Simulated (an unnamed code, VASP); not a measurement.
## Two plane-wave programs on NbSnSb3

Contents of INCAR:

```
PREC     = Accurate       # precision mode
ENCUT    = 520            # plane-wave cutoff, eV
EDIFF    = 1E-6           # SCF threshold, eV
ISMEAR   = 0              # smearing method
SIGMA    = 0.1            # smearing width, eV
LREAL    = F              # projectors in reciprocal space
LASPH    = T              # aspherical terms in the spheres
NELM     = 150            # most SCF steps
ALGO     = Normal         # electronic algorithm
ISIF     = 2              # what is computed and relaxed
LWAVE    = F              # write WAVECAR
LCHARG   = F              # write CHGCAR
ISPIN    = 2              # spin polarisation
MAGMOM   = 1 0 0 0 0      # initial moments
LORBIT   = 11             # projections on sites
LMAXMIX  = 4              # l up to which the mixer works
GGA      = PE             # functional
NBANDS   = 33             # bands
```

KPOINTS

```
Automatic mesh
0
Gamma
  3 3 3
```

File POSCAR:

```
NbSnSb3
1.0
    3.0347464751      1.7521116943      5.4064876688
   -3.0347464751      1.7521116943      5.4064876688
    0.0000000000     -3.5042233887      5.4064876688
Nb Sn Sb
1 1 3
Direct
    0.0000000000      0.0000000000      0.0000000000
    0.5000000000      0.5000000000      0.5000000000
    0.5000000000      0.5000000000      0.0000000000
    0.5000000000      0.0000000000      0.5000000000
    0.0000000000      0.5000000000      0.5000000000
```

Input for the unnamed code:

```yaml
crystal:
  lattice:
    - [3.0347464751, 1.7521116943, 5.4064876688]
    - [-3.0347464751, 1.7521116943, 5.4064876688]
    - [0.0, -3.5042233887, 5.4064876688]
  atoms:
    - { symbol: Nb, position: [0.0, 0.0, 0.0], spin: 1.0 }
    - { symbol: Sn, position: [0.5, 0.5, 0.5] }
    - { symbol: Sb, position: [0.5, 0.5, 0.0] }
    - { symbol: Sb, position: [0.5, 0.0, 0.5] }
    - { symbol: Sb, position: [0.0, 0.5, 0.5] }
basis:
  ecutwfc: 420
kpoints:
  mp_grid: { grid: [3, 3, 3] }
hamiltonian:
  xc: pbe
scf:
  occupations: { method: gaussian, width: 0.1 }
  lower_state_search: "off"
output:
  forces: true
  stress: true
  eigenvalues: true
  populations: true
magnetization:
  spin_polarized: true
```

Alike in both runs: task single point; functional PBE; k mesh 3 × 3 × 3; occupations gaussian, width 0.1 eV; collinear spin.

```csv
,VASP,unnamed code
version,VASP 6.6.1,unnamed code
potentials or method,"VASP PAW PBE potentials, release 64 (Nb_sv, Sn_d, Sb)","scalar-relativistic, plane waves, PAW"
plane-wave cutoff (eV),520,420
valence electrons in the cell,42,72
```

```tsv
	VASP	unnamed code	unnamed code less VASP
gap on the k mesh at the Fermi level (eV)	none	none	-
pressure (GPa)	0.7	0.7	+0.01
traceless stress, the component that is largest in VASP (GPa)	-2.38	-2.36	+0.018
net moment per atom (μB)	0.36	0.36	0.000
size of the moment on the site where the two differ most (μB)	1.32	1.39	+0.071
```

Site moments also hang on the region over which each program counts them. A gap of «none» marks a metal or a gap that the smearing closes. The functional is the same, so the differences come from potentials, cutoffs and numerics. VASP's potentials hold 42 valence electrons a cell and the unnamed code's 72, so a difference there can come from the potentials and not from the codes.

The k mesh is coarse, so the values compare programs but aren't converged. Spin-orbit coupling is off throughout.

Time and hardware:

- unnamed code: 14 s of wall time on 1 thread of an Intel Xeon Platinum 8259CL (Skylake/Cascade Lake), started by `dft run input.yaml --threads 1 --pin off --max-ram 2560MiB --backend cpu --events-out ev --progress --plain --runs-dir out`.

Each time is that of a single run on a host shared with other jobs, which can slow it. A time includes anything else that the run computed. The unnamed code was a development build.
